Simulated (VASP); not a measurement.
Mg: relaxation of cell and atoms with PBEsol

The system is Mg.

```
CELL_PARAMETERS angstrom
3.17852 0.00000 0.00000
-1.58926 2.75268 0.00000
0.00000 0.00000 10.21451
ATOMIC_POSITIONS crystal
Mg 0.00000 0.00000 0.00000
Mg 0.33333 0.66667 0.25000
Mg 0.00000 0.00000 0.50000
Mg 0.66667 0.33333 0.75000
```

- Program: VASP 6.6.1
- Task: relaxation of cell and atoms
- Functional: PBEsol
- Potentials or basis: VASP PAW PBE potentials, release 64 (Mg)
- Cutoff: 600 eV
- k mesh: 18 × 18 × 4
- Occupations: gaussian, width 0.1 eV
- Spin: no spin polarisation
- Dipole correction: no
- Further INCAR settings: ALGO = Fast; EDIFF = 1e-07; IBRION = 2; EDIFFG = -0.01; NSW = 80; ISIF = 3

```yaml
Relaxed_volume: 22.55 Å³/atom
Relaxed_cell: a = 3.188 Å, b = 3.188 Å, c = 10.247 Å, α = 90.00°, β = 90.00°, γ = 120.00°
Space_group_after_relaxing_to_0.1_Å: P6_3/mmc (No. 194)
Energy_gained_by_relaxing: 0.2 meV/atom
Ionic_steps: 3
Pressure_after_relaxing: 0.0 GPa
Band_gap_on_the_k_mesh: zero (bands 4 and 5 overlap by 2.14 eV)
```

Step by step:
| step | energy change (eV) | largest force (eV/Å) | pressure (GPa) | volume (Å³) |
| --- | --- | --- | --- | --- |
| 1 | 0.0000 | 0.0000 | 0.34 | 89.37 |
| 2 | -0.0008 | 0.0000 | 0.08 | 89.99 |
| 3 | -0.0009 | 0.0000 | 0.00 | 90.19 |

Final structure:
```cif
data_structure
_symmetry_space_group_name_H-M 'P 1'
_symmetry_Int_Tables_number 1
_cell_length_a 3.1880
_cell_length_b 3.1880
_cell_length_c 10.2469
_cell_angle_alpha 90.000
_cell_angle_beta 90.000
_cell_angle_gamma 120.000
_cell_volume 90.19
loop_
_atom_site_label
_atom_site_type_symbol
_atom_site_fract_x
_atom_site_fract_y
_atom_site_fract_z
_atom_site_occupancy
Mg1 Mg 0.00000 0.00000 0.00000 1
Mg2 Mg 0.33333 0.66667 0.25000 1
Mg3 Mg 0.00000 0.00000 0.50000 1
Mg4 Mg 0.66667 0.33333 0.75000 1
```

Levels at points of the mesh, in eV from the Fermi level:
```csv
k point,band 1,band 2,band 3,band 4,band 5,band 6,band 7,band 8
"(0.00, 0.00, 0.00)",-7.01,-5.58,-5.58,-1.67,-1.15,5.23,5.24,10.95
"(0.50, 0.00, 0.00)",-2.20,-2.19,-1.11,-1.08,-0.53,-0.50,2.79,2.96
"(0.00, 0.00, 0.50)",-6.65,-6.65,-3.83,-3.83,1.64,1.64,9.28,9.28
"(0.50, 0.00, 0.50)",-1.92,-1.92,-1.80,-1.80,0.69,0.69,1.14,1.14
```

It took 2.1 min on 1 thread of Intel(R) Xeon(R) Platinum 8259CL CPU @ 2.50GHz (Skylake/Cascade Lake), on a shared host, peak memory 0.3 GiB.

Caveat: the PAW data sets were made with another functional, which shifts forces and pressure a little.
